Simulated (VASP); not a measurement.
# MgB2 (P6/mmm) in VASP: single point with PBE

Aim: the single point of MgB2 with PBE.

Everything below comes from runs of VASP 6.6.1. Logs are shortened: lines on timing, memory, paths and dates and some standing lists are left out, and cuts for length are marked.

### Step 1. The cell of the first run

The structure is hexagonal, space group P6/mmm (No. 191). Conventional cell: a = 3.085 Å, b = 3.085 Å, c = 3.523 Å, α = 90.00°, β = 90.00°, γ = 120.00°. Within 3.3 Å of Mg (site symmetry 6/mmm) lie 12 B at 2.51 Å and 6 Mg at 3.08 Å. B (site symmetry -6m2) has 3 B at 1.78 Å within 2.4 Å.

### Step 2. Single point, PBE

Contents of INCAR:

```
SYSTEM = MgB2
PREC = Accurate
ENCUT = 600
EDIFF = 1E-6
ISMEAR = -1
SIGMA = 0.15
LREAL = .FALSE.
LASPH = .TRUE.
NELM = 120
ALGO = Normal
ISIF = 2
LWAVE = .FALSE.
LCHARG = .FALSE.
GGA = PE
NBANDS = 11
GGA_COMPAT = .FALSE.
```

Contents of KPOINTS:

```
Automatic mesh
0
G
  13 13 10
  0 0 0
```

Contents of POSCAR:

```
MgB2
1.0
    3.0850000000      0.0000000000      0.0000000000
   -1.5425000000      2.6716880000      0.0000000000
    0.0000000000      0.0000000000      3.5230000000
Mg B
1 2
Direct
    0.0000000000      0.0000000000      0.0000000000
    0.3333333333      0.6666666667      0.5000000000
    0.6666666667      0.3333333333      0.5000000000
```

Potentials or basis: VASP PAW PBE potentials, release 64 (Mg, B).

The run is started by

```
$ cat potpaw_PBE.64/Mg/POTCAR potpaw_PBE.64/B/POTCAR > POTCAR
$ mpirun -np 1 vasp_std > vasp.out
```

OUTCAR:

```text
SYSTEM = MgB2
   PREC = Accurate
   ENCUT = 600
   EDIFF = 1E-6
   ISMEAR = -1
   LREAL = .FALSE.
   LASPH = .TRUE.
   NELM = 120
   ISIF = 2
   GGA = PE

 ion  position               nearest neighbor table
   1  0.000  0.000  0.000-   2 2.51   2 2.51   3 2.51   3 2.51   2 2.51   3 2.51   2 2.51   3 2.51
                             3 2.51   3 2.51   2 2.51   2 2.51
   2  0.333  0.667  0.500-   3 1.78   3 1.78   3 1.78   1 2.51   1 2.51   1 2.51   1 2.51   1 2.51
                             1 2.51
   3  0.667  0.333  0.500-   2 1.78   2 1.78   2 1.78   1 2.51   1 2.51   1 2.51   1 2.51   1 2.51
                             1 2.51

  LATTYP: Found a hexagonal cell.
 ALAT       =     3.0850000000
 C/A-ratio  =     1.1419773096

  Lattice vectors:

 A1 = (   3.0850000000,   0.0000000000,   0.0000000000)
 A2 = (  -1.5425000000,   2.6716880000,   0.0000000000)
 A3 = (   0.0000000000,   0.0000000000,   3.5230000000)

Analysis of symmetry for initial positions (statically):
=====================================================================
 Subroutine PRICEL returns:
 Original cell was already a primitive cell.

 Routine SETGRP: Setting up the symmetry group for a
 hexagonal supercell.

 Subroutine GETGRP returns: Found 24 space group operations
 (whereof 24 operations were pure point group operations)
 out of a pool of 24 trial point group operations.

The static configuration has the point symmetry D_6h.

Analysis of symmetry for dynamics (positions and initial velocities):
=====================================================================
 Subroutine PRICEL returns:
 Original cell was already a primitive cell.

 Routine SETGRP: Setting up the symmetry group for a
 hexagonal supercell.

 Subroutine GETGRP returns: Found 24 space group operations
 (whereof 24 operations were pure point group operations)
 out of a pool of 24 trial point group operations.

The dynamic configuration has the point symmetry D_6h.

 Subroutine INISYM returns: Found 24 space group operations
 (whereof 24 operations are pure point group operations),
 and found     1 'primitive' translations

----------------------------------------------------------------------------------------

                                     Primitive cell

  volume of cell :      29.0371

  direct lattice vectors                    reciprocal lattice vectors
     3.085000000  0.000000000  0.000000000     0.324149109  0.187147601  0.000000000
    -1.542500000  2.671688000  0.000000000     0.000000000  0.374295202  0.000000000
     0.000000000  0.000000000  3.523000000     0.000000000  0.000000000  0.283848992

  length of vectors
     3.085000000  3.084999679  3.523000000     0.374295163  0.374295202  0.283848992

  position of ions in fractional coordinates (direct lattice)
     0.000000000  0.000000000  0.000000000
     0.333333333  0.666666667  0.500000000
     0.666666667  0.333333333  0.500000000

  ion indices of the primitive-cell ions
   primitive index   ion index
                 1           1
                 2           2
                 3           3

----------------------------------------------------------------------------------------

 KPOINTS: Automatic mesh

Automatic generation of k-mesh.
 Grid dimensions read from file:
 generate k-points for:   13   13   10

 Generating k-lattice:

  Cartesian coordinates                     Fractional coordinates (reciprocal lattice)
     0.024934547  0.014395969  0.000000000     0.076923077  0.000000000  0.000000000
     0.000000000  0.028791939  0.000000000     0.000000000  0.076923077  0.000000000
     0.000000000  0.000000000  0.028384899     0.000000000  0.000000000  0.100000000

  Length of vectors
     0.028791936  0.028791939  0.028384899

  Shift w.r.t. Gamma in fractional coordinates (k-lattice)
     0.000000000  0.000000000  0.000000000

 Subroutine IBZKPT returns following result:
 ===========================================

 Found    126 irreducible k-points:

 Following reciprocal coordinates:
            Coordinates               Weight
  0.000000  0.000000  0.000000      1.000000
  0.076923  0.000000  0.000000      6.000000
  0.153846  0.000000  0.000000      6.000000
  0.230769  0.000000  0.000000      6.000000
  0.307692  0.000000  0.000000      6.000000
  0.384615  0.000000  0.000000      6.000000
[... 16 lines left out ...]
  0.076923  0.000000  0.100000     12.000000
  0.153846  0.000000  0.100000     12.000000
 [... further k-points ...]
   k-points           NKPTS =    126   k-points in BZ     NKDIM =    126   number of bands    NBANDS=     11
   number of dos      NEDOS =    301   number of ions     NIONS =      3
   total plane-waves  NPLWV =  21952
   dimension x,y,z NGX =    28 NGY =   28 NGZ =   28
   dimension x,y,z NGXF=    56 NGYF=   56 NGZF=   56
   ions per type =               1   2
   NGX,Y,Z   is equivalent  to a cutoff of  15.09, 15.09, 13.21 a.u.
   NGXF,Y,Z  is equivalent  to a cutoff of  30.18, 30.18, 26.43 a.u.
 SYSTEM =  MgB2
   PREC   = accura    normal or accurate (medium, high low for compatibility)
   ISTART =      0    job   : 0-new  1-cont  2-samecut
   ICHARG =      2    charge: 1-file 2-atom 10-const
   ISPIN  =      1    spin polarized calculation?
   LNONCOLLINEAR =      F non collinear calculations
   LSORBIT =      F    spin-orbit coupling
   LASPH  =      T    aspherical Exc in radial PAW
   ENCUT  =  600.0 eV  44.10 Ry    6.64 a.u.   6.16  6.16  7.04*2*pi/ulx,y,z
   NELM   =    120;   NELMIN=  2; NELMDL= -5     # of ELM steps
   EDIFF  = 0.1E-05   stopping-criterion for ELM
   LREAL  =      F    real-space projection
   EDIFFG = 0.1E-04   stopping-criterion for IOM
   NSW    =      0    number of steps for IOM
   IBRION =     -1    ionic relax: 0-MD 1-quasi-New 2-CG
   NFREE  =      0    steps in history (QN), initial steepest desc. (CG)
   ISIF   =      2    stress and relaxation
   ISYM   =      2    0-nonsym 1-usesym 2-fastsym
   POTIM  = 0.5000    time-step for ionic-motion
   TEBEG  =    0.0;   TEEND  =   0.0 temperature during run
   PSTRESS=    0.0 pullay stress
   NELECT =       8.0000    total number of electrons
   NUPDOWN=      -1.0000    fix difference up-down
   EMIN   =  10.00;   EMAX   =-10.00  energy-range for DOS
   EFERMI =   0.00;   METHOD = LEGACY
   ISMEAR =    -1;   SIGMA  =   0.15  broadening in eV -4-tet -1-fermi 0-gaus
   EFERMI_NEDOS =   21; number of points for ismear=-14 and -15
   IALGO  =     38    algorithm
   IMIX   =      4    mixing-type and parameters
     AMIX     =   0.40;   BMIX     =  1.00
     AMIX_MAG =   1.60;   BMIX_MAG =  1.00
  volume/ion in A,a.u.               =       9.68        65.32
  Fermi-wavevector in a.u.,A,eV,Ry     =   1.065255  2.013040 15.439463  1.134769
  Thomas-Fermi vector in A             =   2.200801
   LORBIT       =      0    0 simple, 1 ext, 2 COOP (PROOUT), +10 PAW based schemes
   GGA     = PE    functional components
   LHFCALC =     F    Hartree Fock is set to
   AEXX    =    0.0000 exact exchange contribution
   IVDW    =     0    specifies the selected vdW correction
   LEPSILON=     F    determine dielectric tensor
   LRPA    =     F    only Hartree local field effects (RPA)
 non-spin polarized calculation
  energy-cutoff  :      600.00
  volume of cell :       29.04
 maximum number of plane-waves:       986
 NGX is ok and might be reduce to    28

 number of electron       8.0000000 magnetization

 Free energy of the ion-electron system (eV)
  ---------------------------------------------------
  ext. energy  EPLUGINS =         0.00000000
  ---------------------------------------------------
  free energy    TOTEN  =       -15.34979921 eV

  energy without entropy =      -15.29893965  energy(sigma->0) =      -15.32436943

 E-fermi :   5.2395     XC(G=0): -10.9117

 val. band max:        5.2239207694   @ k =   0.0769   0.0000   0.2000
 cond. band min:       5.2781435972   @ k =   0.4615   0.0000   0.3000
 fundamental gap:      0.0542228278
 Fermi energy:         5.2394871086

 k-point     1 :       0.0000    0.0000    0.0000
  band No.  band energies     occupation
      1      -7.1559      2.00000
      2       2.3262      2.00000
      3       5.6141      0.15210
      4       5.6141      0.15210
      5       6.9187      0.00003
      6      11.5546      0.00000
      7      11.5546      0.00000
      8      13.3333      0.00000
      9      15.1873      0.00000
     10      17.9095      0.00000
     11      21.4083      0.00000

 k-point     2 :       0.0769    0.0000    0.0000
  band No.  band energies     occupation
      1      -7.0532      2.00000
      2       2.4265      2.00000
      3       5.0869      1.46877
      4       5.3691      0.59299
      5       7.0104      0.00001
      6      11.4834      0.00000
      7      12.0070      0.00000
      8      13.5650      0.00000
      9      14.8216      0.00000
     10      18.4275      0.00000
     11      20.8965      0.00000

 k-point     3 :       0.1538    0.0000    0.0000
  band No.  band energies     occupation
      1      -6.7462      2.00000
      2       2.7255      2.00000
      3       3.8212      1.99984
      4       4.8098      1.89211
      5       7.2935      0.00000
      6      11.1463      0.00000
      7      13.1809      0.00000
      8      13.8289      0.00000
      9      14.1660      0.00000
     10      19.7376      0.00000
     11      19.9668      0.00000

 k-point     4 :       0.2308    0.0000    0.0000
  band No.  band energies     occupation
      1      -6.2380      2.00000
      2       2.2711      2.00000
      3       3.2160      2.00000
      4       4.1959      1.99810
      5       7.7508      0.00000
      6      10.6908      0.00000
      7      12.4506      0.00000
      8      14.5387      0.00000
      9      14.7874      0.00000
     10      19.4082      0.00000
     11      19.4201      0.00000

 k-point     5 :       0.3077    0.0000    0.0000
  band No.  band energies     occupation
      1      -5.5344      2.00000
      2       0.6804      2.00000
      3       3.6709      1.99994
      4       3.8796      1.99977
      5       8.3282      0.00000
      6      10.3225      0.00000
      7      10.9432      0.00000
      8      14.1675      0.00000
      9      16.6016      0.00000
     10      18.6001      0.00000
     11      19.7425      0.00000
[... 211 lines left out ...]
 k-point    21 :       0.3077    0.3077    0.0000
  band No.  band energies     occupation
      1      -2.5478      2.00000
      2      -1.5902      2.00000
      3      -0.3874      2.00000
      4       6.5449      0.00033
      5       7.5719      0.00000
      6      11.0987      0.00000
      7      11.6872      0.00000
      8      14.1497      0.00000
      9      14.2082      0.00000
     10      17.2300      0.00000
     11      17.4452      0.00000

 k-point    22 :       0.0000    0.0000    0.1000
  band No.  band energies     occupation
      1      -7.0705      2.00000
      2       1.6585      2.00000
      3       5.6473      0.12377
      4       5.6473      0.12377
      5       7.7888      0.00000
      6      11.5833      0.00000
      7      11.5833      0.00000
      8      13.3211      0.00000
      9      15.1771      0.00000
     10      17.9924      0.00000
     11      20.6177      0.00000

 k-point    23 :       0.0769    0.0000    0.1000
  band No.  band energies     occupation
      1      -6.9682      2.00000
      2       1.7609      2.00000
      3       5.1243      1.36625
      4       5.4014      0.50721
      5       7.8742      0.00000
      6      11.5237      0.00000
      7      12.0369      0.00000
      8      13.4427      0.00000
      9      14.8799      0.00000
     10      18.4980      0.00000
     11      20.1729      0.00000

 k-point    24 :       0.1538    0.0000    0.1000
  band No.  band energies     occupation
      1      -6.6625      2.00000
      2       2.0658      2.00000
      3       3.8678      1.99979
      4       4.8403      1.86939
      5       8.1385      0.00000
      6      11.2052      0.00000
      7      13.1519      0.00000
      8      13.2132      0.00000
      9      14.7383      0.00000
     10      19.2304      0.00000
     11      19.4418      0.00000

 [... further k-points ...]

------------------------ aborting loop because EDIFF is reached ----------------------------------------

  FORCE on cell =-STRESS in cart. coord.  units (eV):
  Direction    XX          YY          ZZ          XY          YZ          ZX
  --------------------------------------------------------------------------------------
  -------------------------------------------------------------------------------------
  Total       -0.3146982     -0.3146981     -0.0530087     -0.0000000      0.0000000      0.0000000
  in kB      -17.3640586    -17.3640538     -2.9248565     -0.0000000      0.0000000      0.0000000
  external PRESSURE =     -12.5509897 kB  Pullay stress =       0.0000000 kB

 VOLUME and BASIS-vectors are now :
 -----------------------------------------------------------------------------
  energy-cutoff  :      600.00
  volume of cell :       29.04
      direct lattice vectors                 reciprocal lattice vectors
     3.085000000  0.000000000  0.000000000     0.324149109  0.187147601  0.000000000
    -1.542500000  2.671688000  0.000000000     0.000000000  0.374295202  0.000000000
     0.000000000  0.000000000  3.523000000     0.000000000  0.000000000  0.283848992

 POSITION                                       TOTAL-FORCE (eV/Angst)
 -----------------------------------------------------------------------------------
      0.00000      0.00000      0.00000         0.000000     -0.000000      0.000000
     -0.00000      1.78113      1.76150        -0.000000     -0.000000     -0.000000
      1.54250      0.89056      1.76150         0.000000      0.000000      0.000000
 -----------------------------------------------------------------------------------
    total drift:                                0.000000      0.000000     -0.000000

  FREE ENERGIE OF THE ION-ELECTRON SYSTEM (eV)
  ---------------------------------------------------
  free  energy   TOTEN  =       -15.3497992052 eV

  energy  without entropy=      -15.2989396485  energy(sigma->0) =      -15.32436943
```

Wall time 52 s (1 thread of Intel Xeon 8481C, shared host); peak memory 0.19 GiB.

What came out:

```yaml
Free_energy: -15.3498 eV
Pressure: -1.3 GPa
Band_gap_on_the_k_mesh: zero (bands 4 and 5 overlap by 2.77 eV)
```

Stress tensor (GPa, compression positive):
```
-1.74  0.00  0.00
 0.00 -1.74  0.00
 0.00  0.00 -0.29
```

The gap in the log of VASP goes by the Fermi energy; the results here count the filled bands.